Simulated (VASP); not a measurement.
# GaAs (R3m) in VASP: a series of runs

The runs below take GaAs through single point, relaxation of the atoms, with PBE.

All numbers are computed with VASP 6.6.1; they aren't measurements. Logs are shortened: lines on timing, memory, paths and dates and some standing lists are left out, and cuts for length are marked.

## (1) The cell of the first run

The structure is trigonal, space group R3m (No. 160). Conventional cell: a = 4.015 Å, b = 4.015 Å, c = 9.900 Å, α = 90.00°, β = 90.00°, γ = 120.00°. Ga (site symmetry 3m) has 4 As at 2.46 to 2.47 Å within 3.3 Å. Within 3.3 Å of As (site symmetry 3m) lie 4 Ga at 2.46 to 2.47 Å.

## (2) Single point, PBE

File INCAR:

```
SYSTEM = GaAs
ALGO = Normal
EDIFF = 1E-6
ENCUT = 520
GGA = PE
ISIF = 2
ISMEAR = 0
LASPH = .TRUE.
LCHARG = .FALSE.
LREAL = .FALSE.
LWAVE = .FALSE.
NBANDS = 16
NELM = 60
PREC = Accurate
SIGMA = 0.01
```

File KPOINTS:

```
k-points
0
G
  8 8 8
  0 0 0
```

File POSCAR:

```
GaAs
1.0
    0.0125622221      2.8516244445      2.8516244445
    2.8516244445      0.0125622221      2.8516244445
    2.8516244445      2.8516244445      0.0125622221
Ga As
1 1
Direct
    0.0003003810      0.0003003810      0.0003003810
    0.2496996190      0.2496996190      0.2496996190
```

Potentials or basis: VASP PAW PBE potentials, release 64 (Ga_d, As).

Launch:

```console
$ cat potpaw_PBE.64/Ga_d/POTCAR potpaw_PBE.64/As/POTCAR > POTCAR
$ mpirun -np 1 vasp_std > vasp.out
```

OUTCAR:

```text
SYSTEM = GaAs
   EDIFF = 1E-6
   ENCUT = 520
   GGA = PE
   ISIF = 2
   ISMEAR = 0
   LASPH = .TRUE.
   LREAL = .FALSE.
   NELM = 60
   PREC = Accurate

 ion  position               nearest neighbor table
   1  0.000  0.000  0.000-   2 2.46   2 2.46   2 2.46   2 2.47
   2  0.250  0.250  0.250-   1 2.46   1 2.46   1 2.46   1 2.47

  LATTYP: Found a trigonal (rhomboedric) cell.
 ALAT       =     4.0328255299
 COS(alpha) =     0.5044003920

  Lattice vectors:

 A1 = (   0.0125622221,   2.8516244445,   2.8516244445)
 A2 = (   2.8516244445,   0.0125622221,   2.8516244445)
 A3 = (   2.8516244445,   2.8516244445,   0.0125622221)

Analysis of symmetry for initial positions (statically):
=====================================================================
 Subroutine PRICEL returns:
 Original cell was already a primitive cell.

 Routine SETGRP: Setting up the symmetry group for a
 trigonal (rhombohedral) supercell.

 Subroutine GETGRP returns: Found  6 space group operations
 (whereof  6 operations were pure point group operations)
 out of a pool of 12 trial point group operations.

The static configuration has the point symmetry C_3v.

Analysis of symmetry for dynamics (positions and initial velocities):
=====================================================================
 Subroutine PRICEL returns:
 Original cell was already a primitive cell.

 Routine SETGRP: Setting up the symmetry group for a
 trigonal (rhombohedral) supercell.

 Subroutine GETGRP returns: Found  6 space group operations
 (whereof  6 operations were pure point group operations)
 out of a pool of 12 trial point group operations.

The dynamic configuration has the point symmetry C_3v.

 Subroutine INISYM returns: Found  6 space group operations
 (whereof  6 operations are pure point group operations),
 and found     1 'primitive' translations

----------------------------------------------------------------------------------------

                                     Primitive cell

  volume of cell :      46.0710

  direct lattice vectors                    reciprocal lattice vectors
     0.012562222  2.851624445  2.851624445    -0.176501556  0.175727427  0.175727427
     2.851624445  0.012562222  2.851624445     0.175727427 -0.176501556  0.175727427
     2.851624445  2.851624445  0.012562222     0.175727427  0.175727427 -0.176501556

  length of vectors
     4.032825530  4.032825530  4.032825530     0.304816431  0.304816431  0.304816431

  position of ions in fractional coordinates (direct lattice)
     0.000300381  0.000300381  0.000300381
     0.249699619  0.249699619  0.249699619

  ion indices of the primitive-cell ions
   primitive index   ion index
                 1           1
                 2           2

----------------------------------------------------------------------------------------

 KPOINTS: k-points

Automatic generation of k-mesh.
 Grid dimensions read from file:
 generate k-points for:    8    8    8

 Generating k-lattice:

  Cartesian coordinates                     Fractional coordinates (reciprocal lattice)
    -0.022062695  0.021965928  0.021965928     0.125000000  0.000000000  0.000000000
     0.021965928 -0.022062695  0.021965928     0.000000000  0.125000000  0.000000000
     0.021965928  0.021965928 -0.022062695     0.000000000  0.000000000  0.125000000

  Length of vectors
     0.038102054  0.038102054  0.038102054

  Shift w.r.t. Gamma in fractional coordinates (k-lattice)
     0.000000000  0.000000000  0.000000000

 Subroutine IBZKPT returns following result:
 ===========================================

 Found     65 irreducible k-points:

 Following reciprocal coordinates:
            Coordinates               Weight
  0.000000  0.000000  0.000000      1.000000
  0.125000 -0.000000  0.000000      6.000000
  0.250000 -0.000000  0.000000      6.000000
  0.375000  0.000000 -0.000000      6.000000
  0.500000 -0.000000  0.000000      3.000000
  0.125000  0.125000  0.000000      6.000000
[... 16 lines left out ...]
  0.250000  0.125000  0.125000      6.000000
  0.375000  0.125000  0.125000      6.000000
 [... further k-points ...]
   k-points           NKPTS =     65   k-points in BZ     NKDIM =     65   number of bands    NBANDS=     16
   number of dos      NEDOS =    301   number of ions     NIONS =      2
   total plane-waves  NPLWV =  27000
   dimension x,y,z NGX =    30 NGY =   30 NGZ =   30
   dimension x,y,z NGXF=    60 NGYF=   60 NGZF=   60
   ions per type =               1   1
   NGX,Y,Z   is equivalent  to a cutoff of  12.37, 12.37, 12.37 a.u.
   NGXF,Y,Z  is equivalent  to a cutoff of  24.73, 24.73, 24.73 a.u.
 SYSTEM =  GaAs
   PREC   = accura    normal or accurate (medium, high low for compatibility)
   ISTART =      0    job   : 0-new  1-cont  2-samecut
   ICHARG =      2    charge: 1-file 2-atom 10-const
   ISPIN  =      1    spin polarized calculation?
   LNONCOLLINEAR =      F non collinear calculations
   LSORBIT =      F    spin-orbit coupling
   LASPH  =      T    aspherical Exc in radial PAW
   ENCUT  =  520.0 eV  38.22 Ry    6.18 a.u.   7.50  7.50  7.50*2*pi/ulx,y,z
   NELM   =     60;   NELMIN=  2; NELMDL= -5     # of ELM steps
   EDIFF  = 0.1E-05   stopping-criterion for ELM
   LREAL  =      F    real-space projection
   EDIFFG = 0.1E-04   stopping-criterion for IOM
   NSW    =      0    number of steps for IOM
   IBRION =     -1    ionic relax: 0-MD 1-quasi-New 2-CG
   NFREE  =      0    steps in history (QN), initial steepest desc. (CG)
   ISIF   =      2    stress and relaxation
   ISYM   =      2    0-nonsym 1-usesym 2-fastsym
   POTIM  = 0.5000    time-step for ionic-motion
   TEBEG  =    0.0;   TEEND  =   0.0 temperature during run
   PSTRESS=    0.0 pullay stress
   NELECT =      18.0000    total number of electrons
   NUPDOWN=      -1.0000    fix difference up-down
   EMIN   =  10.00;   EMAX   =-10.00  energy-range for DOS
   EFERMI =   0.00;   METHOD = LEGACY
   ISMEAR =     0;   SIGMA  =   0.01  broadening in eV -4-tet -1-fermi 0-gaus
   EFERMI_NEDOS =   21; number of points for ismear=-14 and -15
   IALGO  =     38    algorithm
   IMIX   =      4    mixing-type and parameters
     AMIX     =   0.40;   BMIX     =  1.00
     AMIX_MAG =   1.60;   BMIX_MAG =  1.00
  volume/ion in A,a.u.               =      23.04       155.45
  Fermi-wavevector in a.u.,A,eV,Ry     =   1.196804  2.261632 19.488173  1.432340
  Thomas-Fermi vector in A             =   2.332735
   LORBIT       =      0    0 simple, 1 ext, 2 COOP (PROOUT), +10 PAW based schemes
   GGA     = PE    functional components
   LHFCALC =     F    Hartree Fock is set to
   AEXX    =    0.0000 exact exchange contribution
   IVDW    =     0    specifies the selected vdW correction
   LEPSILON=     F    determine dielectric tensor
   LRPA    =     F    only Hartree local field effects (RPA)
 non-spin polarized calculation
 Gauss-broadening in eV      SIGMA  =   0.01
  energy-cutoff  :      520.00
  volume of cell :       46.07
 maximum number of plane-waves:      1255
 NGX is ok and might be reduce to    30
   NGX = 15   NGY = 15   NGZ = 15

 number of electron      17.9999986 magnetization

 Free energy of the ion-electron system (eV)
  ---------------------------------------------------
  ext. energy  EPLUGINS =         0.00000000
  ---------------------------------------------------
  free energy    TOTEN  =        -8.26188169 eV

  energy without entropy =       -8.26188169  energy(sigma->0) =       -8.26188169

 E-fermi :   3.8843     XC(G=0):  -9.4998

 val. band max:        3.7679772064   @ k =   0.0000   0.0000   0.0000
 cond. band min:       4.1239645597   @ k =   0.0000   0.0000   0.0000
 fundamental gap:      0.3559873533
 Fermi energy:         3.8843472613

 k-point     1 :       0.0000    0.0000    0.0000
  band No.  band energies     occupation
      1     -11.0240      2.00000
      2     -11.0240      2.00000
      3     -11.0239      2.00000
      4     -10.9495      2.00000
      5     -10.9495      2.00000
      6      -8.8357      2.00000
[... 8 lines left out ...]
     15      13.8250      0.00000
     16      13.8250      0.00000

 k-point     2 :       0.1250   -0.0000    0.0000
  band No.  band energies     occupation
      1     -11.0363      2.00000
      2     -11.0207      2.00000
      3     -11.0206      2.00000
      4     -10.9497      2.00000
      5     -10.9496      2.00000
      6      -8.6577      2.00000
[... 8 lines left out ...]
     15      12.9693      0.00000
     16      13.0000      0.00000

 k-point     3 :       0.2500   -0.0000    0.0000
  band No.  band energies     occupation
      1     -11.0635      2.00000
      2     -11.0134      2.00000
      3     -11.0133      2.00000
      4     -10.9493      2.00000
      5     -10.9490      2.00000
      6      -8.1608      2.00000
[... 8 lines left out ...]
     15      12.7119      0.00000
     16      12.7795      0.00000

 k-point     4 :       0.3750    0.0000   -0.0000
  band No.  band energies     occupation
      1     -11.0881      2.00000
      2     -11.0077      2.00000
      3     -11.0075      2.00000
      4     -10.9475      2.00000
      5     -10.9469      2.00000
      6      -7.4975      2.00000
[... 8 lines left out ...]
     15      13.8333      0.00000
     16      13.9399      0.00000
[... 324 lines left out ...]
 k-point    22 :       0.1250    0.1250    0.1250
  band No.  band energies     occupation
      1     -11.0358      2.00000
      2     -11.0207      2.00000
      3     -11.0207      2.00000
      4     -10.9497      2.00000
      5     -10.9497      2.00000
      6      -8.6605      2.00000
[... 8 lines left out ...]
     15      13.0067      0.00000
     16      13.0067      0.00000

 k-point    23 :       0.2500    0.1250    0.1250
  band No.  band energies     occupation
      1     -11.0533      2.00000
      2     -11.0170      2.00000
      3     -11.0137      2.00000
      4     -10.9515      2.00000
      5     -10.9483      2.00000
      6      -8.3769      2.00000
[... 8 lines left out ...]
     15      12.9260      0.00000
     16      13.3910      0.00000

 k-point    24 :       0.3750    0.1250    0.1250
  band No.  band energies     occupation
      1     -11.0778      2.00000
      2     -11.0093      2.00000
      3     -11.0072      2.00000
      4     -10.9513      2.00000
      5     -10.9475      2.00000
      6      -7.8121      2.00000
[... 8 lines left out ...]
     15      13.3813      0.00000
     16      14.6925      0.00000

 [... further k-points ...]

------------------------ aborting loop because EDIFF is reached ----------------------------------------

  FORCE on cell =-STRESS in cart. coord.  units (eV):
  Direction    XX          YY          ZZ          XY          YZ          ZX
  --------------------------------------------------------------------------------------
  -------------------------------------------------------------------------------------
  Total        0.5788081      0.5788081      0.5788081     -0.0682892     -0.0682892     -0.0682892
  in kB       20.1287819     20.1287819     20.1287819     -2.3748440     -2.3748440     -2.3748440
  external PRESSURE =      20.1287819 kB  Pullay stress =       0.0000000 kB

 VOLUME and BASIS-vectors are now :
 -----------------------------------------------------------------------------
  energy-cutoff  :      520.00
  volume of cell :       46.07
      direct lattice vectors                 reciprocal lattice vectors
     0.012562222  2.851624445  2.851624445    -0.176501556  0.175727427  0.175727427
     2.851624445  0.012562222  2.851624445     0.175727427 -0.176501556  0.175727427
     2.851624445  2.851624445  0.012562222     0.175727427  0.175727427 -0.176501556

 POSITION                                       TOTAL-FORCE (eV/Angst)
 -----------------------------------------------------------------------------------
      0.00172      0.00172      0.00172         0.000275      0.000275      0.000275
      1.42724      1.42724      1.42724        -0.000275     -0.000275     -0.000275
 -----------------------------------------------------------------------------------
    total drift:                                0.000121      0.000121      0.000121

  FREE ENERGIE OF THE ION-ELECTRON SYSTEM (eV)
  ---------------------------------------------------
  free  energy   TOTEN  =        -8.2618816857 eV

  energy  without entropy=       -8.2618816857  energy(sigma->0) =       -8.26188169
```

Wall time 37 s (1 thread of Intel Xeon Platinum 8259CL at 2.50GHz (Skylake/Cascade Lake), shared host); peak memory 0.19 GiB.

What came out:

```yaml
Free_energy: -8.2619 eV
Pressure: 2.0 GPa
Band_gap_on_the_k_mesh: 0.36 eV, direct
```

## (3) Relaxation of the atoms, PBE

File INCAR:

```
  PREC = Accurate
  ENCUT = 520
  EDIFF = 1E-6
  ISMEAR = 0
  SIGMA = 0.01
  LREAL = F
  LASPH = T
  NELM = 80
  ALGO = Normal
  ISIF = 2
  LWAVE = F
  LCHARG = F
  GGA = PE
  IBRION = 2
  NSW = 80
  EDIFFG = -0.001
```

File KPOINTS:

```
Automatic mesh
0
Gamma
  8 8 8
```

File POSCAR:

```
GaAs
1.0
    0.0125622221      2.8516244445      2.8516244445
    2.8516244445      0.0125622221      2.8516244445
    2.8516244445      2.8516244445      0.0125622221
Ga As
1 1
Direct
    0.0000000000      0.0000000000      0.0000000000
    0.2500000000      0.2500000000      0.2500000000
```

Potentials or basis: VASP PAW PBE potentials, release 64 (Ga_d, As).

Launch:

```console
$ cat potpaw_PBE.64/Ga_d/POTCAR potpaw_PBE.64/As/POTCAR > POTCAR
$ mpirun -np 1 vasp_std > vasp.out
```

Run time: 49 s. Hardware: 1 thread of Intel Xeon Platinum 8259CL at 2.50GHz (Skylake/Cascade Lake), shared host; peak memory 0.19 GiB.

It converged, with:

| Property | Result |
| --- | --- |
| Free energy | -8.2619 eV |
| Energy gained by relaxing | 0.1 meV/atom |
| Ionic steps | 3 |
| Pressure after relaxing | 2.0 GPa |
| Band gap on the k mesh | 0.36 eV, direct |

Stress tensor (GPa, compression positive):
```
 2.03 -0.24 -0.24
-0.24  2.03 -0.24
-0.24 -0.24  2.03
```

Step by step:
| step | energy change (eV) | largest force (eV/Å) | pressure (GPa) |
| --- | --- | --- | --- |
| 1 | 0.0000 | 0.0536 | 2.02 |
| 2 | -0.0002 | 0.0068 | 2.04 |
| 3 | -0.0002 | 0.0002 | 2.03 |

Final structure:
```
Ga As
1.0
     0.01256    2.85162    2.85162
     2.85162    0.01256    2.85162
     2.85162    2.85162    0.01256
Ga As
1 1
Cartesian
  0.0017 0.0017 0.0017
  1.4272 1.4272 1.4272
```

Levels at points of the mesh, in eV from the valence-band top:
| k point | band 7 | band 8 | band 9 | band 10 | band 11 | band 12 |
| --- | --- | --- | --- | --- | --- | --- |
| (0.00, 0.00, 0.00) | -0.05 | 0.00 | 0.00 | 0.36 | 3.66 | 3.73 |
| (0.50, 0.00, 0.00) | -6.55 | -1.15 | -1.13 | 0.91 | 4.59 | 4.61 |
| (0.50, 0.50, 0.00) | -6.75 | -2.65 | -2.60 | 1.48 | 1.65 | 9.98 |
| (0.50, 0.50, 0.50) | -6.56 | -1.10 | -1.10 | 0.99 | 4.64 | 4.64 |
